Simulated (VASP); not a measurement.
Wanted: the native input for a VASP 6.6.1 run.

```yaml
Task: single point
Functional: PBE
Potentials_or_basis: VASP PAW PBE potentials, release 64 (W_sv, Se)
Cutoff: 500 eV
k_mesh: 6 × 6 × 6
Occupations: gaussian, width 0.1 eV
Spin: collinear spin, zero start
Starting_moments: "[0.0, 0.0, 0.0] μB"
Dipole_correction: no
Further_INCAR_settings: ALGO = Normal; EDIFF = 1e-06; NBANDS = 28
```

The structure of W2Se lies in POSCAR:

```
W2Se
1.0
    1.5851026706      0.9151594536      5.9204759702
   -1.5851026706      0.9151594536      5.9204759702
    0.0000000000     -1.8303189072      5.9204759702
W Se
2 1
Direct
    0.7810648502      0.7810648502      0.7810648502
    0.2189351498      0.2189351498      0.2189351498
    0.0000000000      0.0000000000      0.0000000000
```

The cell was generated, and may not be a known phase.

One way to write it, as run:

INCAR

```
SYSTEM = W2Se
PREC = Accurate
ENCUT = 500
EDIFF = 1E-6
ISMEAR = 0
SIGMA = 0.1
LREAL = .FALSE.
LASPH = .TRUE.
NELM = 200
ALGO = Normal
ISIF = 2
LWAVE = .FALSE.
LCHARG = .FALSE.
ISPIN = 2
MAGMOM = 0 0 0
LORBIT = 11
LMAXMIX = 4
GGA = PE
NBANDS = 28
GGA_COMPAT = .FALSE.
```

KPOINTS

```
Automatic mesh
0
G
  6 6 6
  0 0 0
```

Potentials or basis: VASP PAW PBE potentials, release 64 (W_sv, Se).

The run is started by

```sh
$ cat potpaw_PBE.64/W_sv/POTCAR potpaw_PBE.64/Se/POTCAR > POTCAR
$ mpirun -np 1 vasp_std > vasp.out
```

It gave:

| Item | Value |
| --- | --- |
| Pressure | 0.8 GPa |
| Largest force | 0.057 eV/Å |
| Band gap on the k mesh | zero (filled and empty bands overlap) |
| Net moment | 0.00 μB per cell |
| Valence electrons inside the program's atomic spheres | W 12.01; Se 3.90 |

Caveat: the k points lie up to 0.39 Å⁻¹ apart, too coarse for converged energies and pressures of a metal; spin-orbit coupling is left out, which moves the levels of the heavy elements.

Wall time 3.9 min on 1 thread of Intel(R) Xeon(R) Processor (Emerald Rapids), with other jobs on the host, peak memory 0.42 GiB.
